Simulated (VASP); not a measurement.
# P in VASP: further runs

The runs below take P through relaxation of cell and atoms, single point, with PBEsol.

Program: VASP 6.6.1. These are calculated values, not measurements. Logs are shortened: lines on timing, memory, paths and dates and some standing lists are left out, and cuts for length are marked.

## 1. The cell of the first run

It takes space group I4/mmm (No. 139, tetragonal). Conventional cell: a = 2.298 Å, b = 2.298 Å, c = 6.028 Å, α = 90.00°, β = 90.00°, γ = 90.00°. P (site symmetry 4/mmm) has 4 P at 2.30 Å within 3.0 Å.

## 2. Relaxation of cell and atoms, PBEsol

The input, INCAR:

```
ALGO = Normal ; EDIFF = 1E-6
EDIFFG = -0.01 ; ENCUT = 600
GGA = PS ; IBRION = 2
ISIF = 3 ; ISMEAR = 0
LASPH = True ; LCHARG = False
LREAL = False ; LWAVE = False
NELM = 100 ; NSW = 100
PREC = Accurate ; SIGMA = 0.1
```

The input, KPOINTS:

```
k-points
0
Gamma
  34 34 34
```

The input, POSCAR:

```
P
1.0
   -1.1489990272      1.1489990272      3.0138734877
    1.1489990272     -1.1489990272      3.0138734877
    1.1489990272      1.1489990272     -3.0138734877
P
1
Direct
    0.5000000000      0.5000000000      0.0000000000
```

Potentials or basis: VASP PAW PBE potentials, release 64 (P).

Launch:

```console
$ cat potpaw_PBE.64/P/POTCAR > POTCAR
$ mpirun -np 1 vasp_std > vasp.out
```

OUTCAR:

```text
EDIFF = 1E-6
   EDIFFG = -0.01
   ENCUT = 600
   GGA = PS
   IBRION = 2
   ISIF = 3
   ISMEAR = 0
   LASPH = True
   LREAL = False
   NELM = 100
   NSW = 100
   PREC = Accurate

 ion  position               nearest neighbor table
   1  0.500  0.500  0.000-

  LATTYP: Found a body centered tetragonal cell.
 ALAT       =     2.2979980544
 C/A-ratio  =     2.6230426801

  Lattice vectors:

 A1 = (  -1.1489990272,   1.1489990272,   3.0138734877)
 A2 = (   1.1489990272,  -1.1489990272,   3.0138734877)
 A3 = (   1.1489990272,   1.1489990272,  -3.0138734877)

Analysis of symmetry for initial positions (statically):
=====================================================================
 Subroutine PRICEL returns:
 Original cell was already a primitive cell.

 Routine SETGRP: Setting up the symmetry group for a
 body centered tetragonal supercell.

 Subroutine GETGRP returns: Found 16 space group operations
 (whereof 16 operations were pure point group operations)
 out of a pool of 16 trial point group operations.

The static configuration has the point symmetry D_4h.

Analysis of symmetry for dynamics (positions and initial velocities):
=====================================================================
 Subroutine PRICEL returns:
 Original cell was already a primitive cell.

 Routine SETGRP: Setting up the symmetry group for a
 body centered tetragonal supercell.

 Subroutine GETGRP returns: Found 16 space group operations
 (whereof 16 operations were pure point group operations)
 out of a pool of 16 trial point group operations.

The dynamic configuration has the point symmetry D_4h.

 Subroutine INISYM returns: Found 16 space group operations
 (whereof 16 operations are pure point group operations),
 and found     1 'primitive' translations

----------------------------------------------------------------------------------------

                                     Primitive cell

  volume of cell :      15.9156

  direct lattice vectors                    reciprocal lattice vectors
    -1.148999027  1.148999027  3.013873488     0.000000000  0.435161378  0.165899465
     1.148999027 -1.148999027  3.013873488     0.435161378  0.000000000  0.165899465
     1.148999027  1.148999027 -3.013873488     0.435161378  0.435161378  0.000000000

  length of vectors
     3.424008021  3.424008021  3.424008021     0.465712419  0.465712419  0.615411123

  position of ions in fractional coordinates (direct lattice)
     0.500000000  0.500000000  0.000000000

  ion indices of the primitive-cell ions
   primitive index   ion index
                 1           1

----------------------------------------------------------------------------------------

 KPOINTS: k-points

Automatic generation of k-mesh.
 Grid dimensions read from file:
 generate k-points for:   34   34   34

 Generating k-lattice:

  Cartesian coordinates                     Fractional coordinates (reciprocal lattice)
     0.000000000  0.012798864  0.004879396     0.029411765 -0.000000000  0.000000000
     0.012798864  0.000000000  0.004879396    -0.000000000  0.029411765  0.000000000
     0.012798864  0.012798864  0.000000000     0.000000000  0.000000000  0.029411765

  Length of vectors
     0.013697424  0.013697424  0.018100327

  Shift w.r.t. Gamma in fractional coordinates (k-lattice)
     0.000000000  0.000000000  0.000000000

 Subroutine IBZKPT returns following result:
 ===========================================

 Found   2844 irreducible k-points:

 Following reciprocal coordinates:
            Coordinates               Weight
  0.000000  0.000000  0.000000      1.000000
  0.029412 -0.000000  0.000000      8.000000
  0.058824 -0.000000  0.000000      8.000000
  0.088235  0.000000 -0.000000      8.000000
  0.117647  0.000000 -0.000000      8.000000
  0.147059  0.000000  0.000000      8.000000
[... 16 lines left out ...]
  0.147059  0.029412  0.000000     16.000000
  0.176471  0.029412  0.000000     16.000000
 [... further k-points ...]
   k-points           NKPTS =   2844   k-points in BZ     NKDIM =   2844   number of bands    NBANDS=      6
   number of dos      NEDOS =    301   number of ions     NIONS =      1
   total plane-waves  NPLWV =  21952
   dimension x,y,z NGX =    28 NGY =   28 NGZ =   28
   dimension x,y,z NGXF=    56 NGYF=   56 NGZF=   56
   ions per type =               1
   NGX,Y,Z   is equivalent  to a cutoff of  13.59, 13.59, 13.59 a.u.
   NGXF,Y,Z  is equivalent  to a cutoff of  27.19, 27.19, 27.19 a.u.
 SYSTEM =  unknown system
   PREC   = accura    normal or accurate (medium, high low for compatibility)
   ISTART =      0    job   : 0-new  1-cont  2-samecut
   ICHARG =      2    charge: 1-file 2-atom 10-const
   ISPIN  =      1    spin polarized calculation?
   LNONCOLLINEAR =      F non collinear calculations
   LSORBIT =      F    spin-orbit coupling
   LASPH  =      T    aspherical Exc in radial PAW
   ENCUT  =  600.0 eV  44.10 Ry    6.64 a.u.   6.84  6.84  6.84*2*pi/ulx,y,z
   NELM   =    100;   NELMIN=  2; NELMDL= -5     # of ELM steps
   EDIFF  = 0.1E-05   stopping-criterion for ELM
   LREAL  =      F    real-space projection
   EDIFFG = -.1E-01   stopping-criterion for IOM
   NSW    =    100    number of steps for IOM
   IBRION =      2    ionic relax: 0-MD 1-quasi-New 2-CG
   NFREE  =      1    steps in history (QN), initial steepest desc. (CG)
   ISIF   =      3    stress and relaxation
   ISYM   =      2    0-nonsym 1-usesym 2-fastsym
   POTIM  = 0.5000    time-step for ionic-motion
   TEBEG  =    0.0;   TEEND  =   0.0 temperature during run
   PSTRESS=    0.0 pullay stress
   NELECT =       5.0000    total number of electrons
   NUPDOWN=      -1.0000    fix difference up-down
   EMIN   =  10.00;   EMAX   =-10.00  energy-range for DOS
   EFERMI =   0.00;   METHOD = LEGACY
   ISMEAR =     0;   SIGMA  =   0.10  broadening in eV -4-tet -1-fermi 0-gaus
   EFERMI_NEDOS =   21; number of points for ismear=-14 and -15
   IALGO  =     38    algorithm
   IMIX   =      4    mixing-type and parameters
     AMIX     =   0.40;   BMIX     =  1.00
     AMIX_MAG =   1.60;   BMIX_MAG =  1.00
  volume/ion in A,a.u.               =      15.92       107.40
  Fermi-wavevector in a.u.,A,eV,Ry     =   1.112901  2.103079 16.851492  1.238550
  Thomas-Fermi vector in A             =   2.249481
   LORBIT       =      0    0 simple, 1 ext, 2 COOP (PROOUT), +10 PAW based schemes
   GGA     = PS    functional components
   LHFCALC =     F    Hartree Fock is set to
   AEXX    =    0.0000 exact exchange contribution
   IVDW    =     0    specifies the selected vdW correction
   LEPSILON=     F    determine dielectric tensor
   LRPA    =     F    only Hartree local field effects (RPA)
 conjugate gradient relaxation of ions
 non-spin polarized calculation
 Gauss-broadening in eV      SIGMA  =   0.10
  energy-cutoff  :      600.00
  volume of cell :       15.92
 maximum number of plane-waves:       557
   NGX = 13   NGY = 13   NGZ = 13

--------------------------------------- Ionic step        1  -------------------------------------------

 number of electron       5.0000000 magnetization

 Free energy of the ion-electron system (eV)
  ---------------------------------------------------
  ext. energy  EPLUGINS =         0.00000000
  ---------------------------------------------------
  free energy    TOTEN  =        -5.27870424 eV

  energy without entropy =       -5.27571023  energy(sigma->0) =       -5.27720723

------------------------ aborting loop because EDIFF is reached ----------------------------------------

  FORCE on cell =-STRESS in cart. coord.  units (eV):
  Direction    XX          YY          ZZ          XY          YZ          ZX
  --------------------------------------------------------------------------------------
  -------------------------------------------------------------------------------------
  Total       -0.0841625     -0.0841625      0.2582290      0.0000000      0.0000000     -0.0000000
  in kB       -8.4723694     -8.4723694     25.9950909      0.0000000      0.0000000     -0.0000000
  external PRESSURE =       3.0167840 kB  Pullay stress =       0.0000000 kB
[... 86 lines left out ...]
  FREE ENERGIE OF THE ION-ELECTRON SYSTEM (eV)
  ---------------------------------------------------
  free  energy   TOTEN  =        -5.2871099422 eV

  energy  without entropy=       -5.2843237176  energy(sigma->0) =       -5.28571683

[... ionic steps 4 to 8 ...]

--------------------------------------- Ionic step        9  -------------------------------------------

 number of electron       5.0000000 magnetization

------------------------ aborting loop because EDIFF is reached ----------------------------------------

  FORCE on cell =-STRESS in cart. coord.  units (eV):
  Direction    XX          YY          ZZ          XY          YZ          ZX
  --------------------------------------------------------------------------------------
  -------------------------------------------------------------------------------------
  Total        0.0267221      0.0267221     -0.0019470      0.0000000      0.0000000      0.0000000
  in kB        2.4997866      2.4997866     -0.1821365      0.0000000      0.0000000      0.0000000
  external PRESSURE =       1.6058122 kB  Pullay stress =       0.0000000 kB
[... 55 lines left out ...]
  energy  without entropy=       -5.2897614094  energy(sigma->0) =       -5.29131647

--------------------------------------- Ionic step       11  -------------------------------------------

 number of electron       5.0000000 magnetization

 Free energy of the ion-electron system (eV)
  ---------------------------------------------------
  ext. energy  EPLUGINS =         0.00000000
  ---------------------------------------------------
  free energy    TOTEN  =        -5.29287394 eV

  energy without entropy =       -5.28976129  energy(sigma->0) =       -5.29131762

 E-fermi :   7.0782     XC(G=0): -10.5109

 val. band max:        7.0753522256   @ k =  -0.1765  -0.2941   0.0588
 cond. band min:       7.0782478089   @ k =   0.2647   0.1765   0.0882
 fundamental gap:      0.0028955833
 Fermi energy:         7.0781611641

 k-point     1 :       0.0000    0.0000    0.0000
  band No.  band energies     occupation
      1      -8.7377      2.00000
      2       4.6141      2.00000
      3      10.1359      0.00000
      4      15.9969      0.00000
      5      16.2001      0.00000
      6      16.2001      0.00000

 k-point     2 :       0.0294   -0.0000    0.0000
  band No.  band energies     occupation
      1      -8.7128      2.00000
      2       4.6169      2.00000
      3      10.1802      0.00000
      4      15.0385      0.00000
      5      16.2175      0.00000
      6      17.0937      0.00000
[... 190 lines left out ...]
 k-point    24 :       0.1765    0.0294    0.0000
  band No.  band energies     occupation
      1      -7.8027      2.00000
      2       4.6627      2.00000
      3       9.2359      0.00000
      4      12.0909      0.00000
      5      16.4660      0.00000
      6      19.8227      0.00000

 [... further k-points ...]

------------------------ aborting loop because EDIFF is reached ----------------------------------------

  FORCE on cell =-STRESS in cart. coord.  units (eV):
  Direction    XX          YY          ZZ          XY          YZ          ZX
  --------------------------------------------------------------------------------------
  -------------------------------------------------------------------------------------
  Total        0.0034267      0.0034267      0.0026176      0.0000000      0.0000000     -0.0000000
  in kB        0.3207141      0.3207141      0.2449845      0.0000000      0.0000000     -0.0000000
  external PRESSURE =       0.2954709 kB  Pullay stress =       0.0000000 kB
[... 16 lines left out ...]
  FREE ENERGIE OF THE ION-ELECTRON SYSTEM (eV)
  ---------------------------------------------------
  free  energy   TOTEN  =        -5.2928739446 eV

  energy  without entropy=       -5.2897612883  energy(sigma->0) =       -5.29131762

 reached required accuracy - stopping structural energy minimisation
```

Run time: 62 min. Hardware: 1 thread of Intel Xeon 8259CL, shared host; peak memory 0.45 GiB.

What came out:

```
Free energy                           : -5.2929 eV
Relaxed volume                        : 17.12 Å³/atom
Relaxed cell                          : a = 3.681 Å, b = 3.681 Å, c = 3.681 Å, α = 144.02°, β = 144.02°, γ = 51.79°
Space group after relaxing (to 0.1 Å) : I4/mmm (No. 139)
Energy gained by relaxing             : 14.2 meV/atom
Ionic steps                           : 11
Pressure after relaxing               : 0.0 GPa
Band gap on the k mesh                : zero (an odd number of electrons rules out a gap without spin polarisation)
```

Step by step:
| step | energy change (eV) | largest force (eV/Å) | pressure (GPa) | volume (Å³) |
| --- | --- | --- | --- | --- |
| 1 | 0.0000 | 0.0000 | 0.30 | 15.92 |
| 2 | -0.0036 | 0.0000 | 0.73 | 15.98 |
| 3 | -0.0084 | 0.0000 | 2.54 | 16.16 |
| 4 | -0.0100 | 0.0000 | 2.14 | 16.30 |
| 5 | -0.0131 | 0.0000 | 1.08 | 16.71 |
| 6 | -0.0134 | 0.0000 | -0.63 | 17.55 |
| 7 | -0.0141 | 0.0000 | 0.08 | 17.18 |
| 8 | -0.0142 | 0.0000 | 0.11 | 17.15 |
| 9 | -0.0142 | 0.0000 | 0.16 | 17.13 |
| 10 | -0.0142 | 0.0000 | 0.08 | 17.12 |
| 11 | -0.0142 | 0.0000 | 0.03 | 17.12 |

Final structure:
```
CELL_PARAMETERS angstrom
-1.13681 1.13681 3.31154
1.13681 -1.13681 3.31154
1.13681 1.13681 -3.31154
ATOMIC_POSITIONS crystal
P 0.50000 0.50000 0.00000
```

Levels at points of the mesh, in eV from the Fermi level:
| k point | band 1 | band 2 | band 3 | band 4 | band 5 | band 6 |
| --- | --- | --- | --- | --- | --- | --- |
| (0.00, 0.00, 0.00) | -15.82 | -2.46 | 3.06 | 8.92 | 9.12 | 9.12 |
| (0.50, 0.00, 0.00) | -9.54 | -7.94 | -0.21 | 3.91 | 12.71 | 12.80 |
| (0.50, 0.50, 0.00) | -3.93 | -3.45 | -2.37 | 2.29 | 4.06 | 7.43 |
| (0.50, 0.50, 0.50) | -15.04 | -6.84 | 8.60 | 8.73 | 8.73 | 12.53 |

Caveat: the PAW data sets were made with another functional, which shifts forces and pressure a little; an odd number of electrons without spin polarisation forces a metal; a magnetic or distorted state may lie lower.

## 3. Single point, PBEsol

The input, INCAR:

```
SYSTEM = P
PREC = Accurate
ENCUT = 500
EDIFF = 1E-6
ISMEAR = 0
SIGMA = 0.1
LREAL = .False.
LASPH = .True.
NELM = 120
ALGO = Normal
ISIF = 2
LWAVE = .False.
LCHARG = .False.
GGA = PS
NBANDS = 12
GGA_COMPAT = .False.
```

The input, KPOINTS:

```
regular mesh
0
Gamma
  6 6 6
  0 0 0
```

The input, POSCAR:

```
P
1.0
    1.6294389202     -3.0138734877      0.0000000000
    1.6294389202      3.0138734877      0.0000000000
    0.0000000000      0.0000000000      3.2408170967
P
2
Direct
    0.2500000000      0.7500000000      0.7499700611
    0.7500000000      0.2500000000      0.2500299389
```

Potentials or basis: VASP PAW PBE potentials, release 64 (P).

Launch:

```console
$ cat potpaw_PBE.64/P/POTCAR > POTCAR
$ mpirun -np 1 vasp_std > vasp.out
```

OUTCAR:

```text
SYSTEM = P
   PREC = Accurate
   ENCUT = 500
   EDIFF = 1E-6
   ISMEAR = 0
   LREAL = .False.
   LASPH = .True.
   NELM = 120
   ISIF = 2
   GGA = PS

 ion  position               nearest neighbor table
   1  0.250  0.750  0.750-   2 2.30   2 2.30   2 2.30   2 2.30
   2  0.750  0.250  0.250-   1 2.30   1 2.30   1 2.30   1 2.30

  LATTYP: Found a base centered orthorhombic cell.
 ALAT       =     3.2588778404
 B/A-ratio  =     1.8496388237
 C/A-ratio  =     0.9944579869

  Lattice vectors:

 A1 = (   1.6294389202,  -3.0138734877,   0.0000000000)
 A2 = (   1.6294389202,   3.0138734877,   0.0000000000)
 A3 = (   0.0000000000,   0.0000000000,   3.2408170967)

Analysis of symmetry for initial positions (statically):
=====================================================================
 Subroutine PRICEL returns:
 Original cell was already a primitive cell.

 Routine SETGRP: Setting up the symmetry group for a
 base centered orthorhombic supercell.

 Subroutine GETGRP returns: Found  8 space group operations
 (whereof  4 operations were pure point group operations)
 out of a pool of  8 trial point group operations.
[... 178 lines left out ...]
      4       5.2779      2.00000
      5       6.9879      2.00000
      6      10.4959      0.00000
      7      11.5863      0.00000
      8      12.1348      0.00000
      9      14.6467      0.00000
     10      16.9898      0.00000
     11      17.0350      0.00000
     12      17.1159      0.00000
[... 331 lines left out ...]
 k-point    24 :       0.5000    0.3333    0.1667
  band No.  band energies     occupation
      1      -5.8542      2.00000
      2       1.1690      2.00000
      3       1.6760      2.00000
      4       2.9585      2.00000
      5       9.4234      0.00000
      6       9.6773      0.00000
      7       9.8906      0.00000
      8      13.5604      0.00000
      9      16.0041      0.00000
     10      16.8610      0.00000
     11      19.4406      0.00000
     12      20.1474      0.00000

 [... further k-points ...]

------------------------ aborting loop because EDIFF is reached ----------------------------------------

  FORCE on cell =-STRESS in cart. coord.  units (eV):
  Direction    XX          YY          ZZ          XY          YZ          ZX
  --------------------------------------------------------------------------------------
  -------------------------------------------------------------------------------------
  Total        0.0578470     -0.0261372     -0.0151044      0.0000000     -0.0000000      0.0000000
  in kB        2.9116792     -1.3155923     -0.7602688      0.0000000     -0.0000000      0.0000000
  external PRESSURE =       0.2786061 kB  Pullay stress =       0.0000000 kB

 VOLUME and BASIS-vectors are now :
 -----------------------------------------------------------------------------
  energy-cutoff  :      500.00
  volume of cell :       31.83
      direct lattice vectors                 reciprocal lattice vectors
     1.629438920 -3.013873488  0.000000000     0.306854092 -0.165899465  0.000000000
     1.629438920  3.013873488  0.000000000     0.306854092  0.165899465  0.000000000
     0.000000000  0.000000000  3.240817097     0.000000000  0.000000000  0.308564158

 POSITION                                       TOTAL-FORCE (eV/Angst)
 -----------------------------------------------------------------------------------
      1.62944      1.50694      2.43052        -0.000000      0.000000      0.000565
      1.62944     -1.50694      0.81030         0.000000      0.000000     -0.000565
 -----------------------------------------------------------------------------------
    total drift:                               -0.000000      0.000000      0.000000

  FREE ENERGIE OF THE ION-ELECTRON SYSTEM (eV)
  ---------------------------------------------------
  free  energy   TOTEN  =       -10.6116852236 eV

  energy  without entropy=      -10.6076871383  energy(sigma->0) =      -10.60968618
```

OSZICAR:

```text
N       E                     dE             d eps       ncg     rms          rms(c)
DAV:   1     0.214964875883E+02    0.21496E+02   -0.43626E+03  1264   0.687E+02
DAV:   2    -0.955950363917E+01   -0.31056E+02   -0.29539E+02  1660   0.116E+02
DAV:   3    -0.106793142976E+02   -0.11198E+01   -0.11129E+01  1628   0.204E+01
DAV:   4    -0.106867201910E+02   -0.74059E-02   -0.74042E-02  1484   0.198E+00
DAV:   5    -0.106867771092E+02   -0.56918E-04   -0.56917E-04  1596   0.171E-01    0.686E+00
DAV:   6    -0.106317547749E+02    0.55022E-01   -0.30194E-02  1420   0.903E-01    0.401E+00
DAV:   7    -0.106120013360E+02    0.19753E-01   -0.50238E-02  1436   0.121E+00    0.155E-01
DAV:   8    -0.106117544279E+02    0.24691E-03   -0.66024E-03  1380   0.476E-01    0.135E-01
DAV:   9    -0.106116886181E+02    0.65810E-04   -0.26950E-04  1480   0.963E-02    0.632E-02
DAV:  10    -0.106116865962E+02    0.20219E-05   -0.24046E-05  1524   0.311E-02    0.131E-02
DAV:  11    -0.106116853321E+02    0.12641E-05   -0.30774E-06  1396   0.943E-03    0.120E-03
DAV:  12    -0.106116852236E+02    0.10856E-06   -0.20307E-07   760   0.284E-03
   1 F= -.10611685E+02 E0= -.10609686E+02  d E =-.399809E-02
```

It took 10 s on 1 thread of Intel Xeon 8481C, shared host; peak memory 0.15 GiB.

What came out:

- Free energy: -10.6117 eV
- Pressure: 0.0 GPa
- Band gap on the k mesh: zero (bands 5 and 6 overlap by 4.91 eV)

Stress tensor (GPa, compression positive):
```
 0.29  0.00  0.00
 0.00 -0.13  0.00
 0.00  0.00 -0.08
```

Caveat: the k points lie up to 0.37 Å⁻¹ apart, too coarse for converged energies and pressures of a metal; the PAW data sets were made with another functional, which shifts forces and pressure a little.

The gap in the log of VASP goes by the Fermi energy; the results here count the filled bands.